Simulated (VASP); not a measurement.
Input of a VASP 6.6.1 run:

File INCAR:

```
ALGO = Normal ; EDIFF = 1E-6
ENCUT = 820 ; GGA = PS
GGA_COMPAT = False ; ISIF = 2
ISMEAR = -1 ; IVDW = 12
LASPH = True ; LCHARG = True
LELF = True ; LREAL = False
LVHAR = True ; LWAVE = False
NBANDS = 33 ; NELM = 120
PREC = Accurate ; SIGMA = 0.05
```

Contents of KPOINTS:

```
k-points
0
Gamma
  10 10 5
```

File POSCAR:

```
CuO
1.0
    2.0258930703     -2.0185469303      0.1576773955
    2.0258930703      2.0185469303      0.1576773955
   -0.3947959949      0.0000000000      5.0700278628
Cu O
2 2
Direct
    0.5000000000      0.0000000000      0.5000000000
    0.0000000000      0.5000000000      0.0000000000
    0.5000691559      0.4999308441      0.7500000000
    0.4999308441      0.5000691559      0.2500000000
```

Potentials or basis: VASP PAW PBE potentials, release 64 (Cu_sv_GW, O).

Run with:

```sh
$ cat potpaw_PBE.64/Cu_sv_GW/POTCAR potpaw_PBE.64/O/POTCAR > POTCAR
$ mpirun -np 1 vasp_std > vasp.out
```

(1) Predict the dispersion energy per atom.

(2) Estimate the pressure.

(3) Estimate the band gap on the k mesh.

## Answers

(1) -0.228 eV.

(2) -0.8 GPa.

(3) zero (bands 25 and 26 overlap by 0.98 eV).

Caveat: the PAW data sets were made with another functional, which shifts forces and pressure a little; semilocal functionals often make such compounds metallic where correlation or magnetic order opens a gap, which also shifts bond lengths.

Run time: the PBEsol+D3(BJ) single point behind this (4 atoms in its input) took 7.3 min (wall time) on one MPI rank of Intel Xeon Platinum 8259CL (Skylake/Cascade Lake). The host was shared with other jobs, which can slow a run.
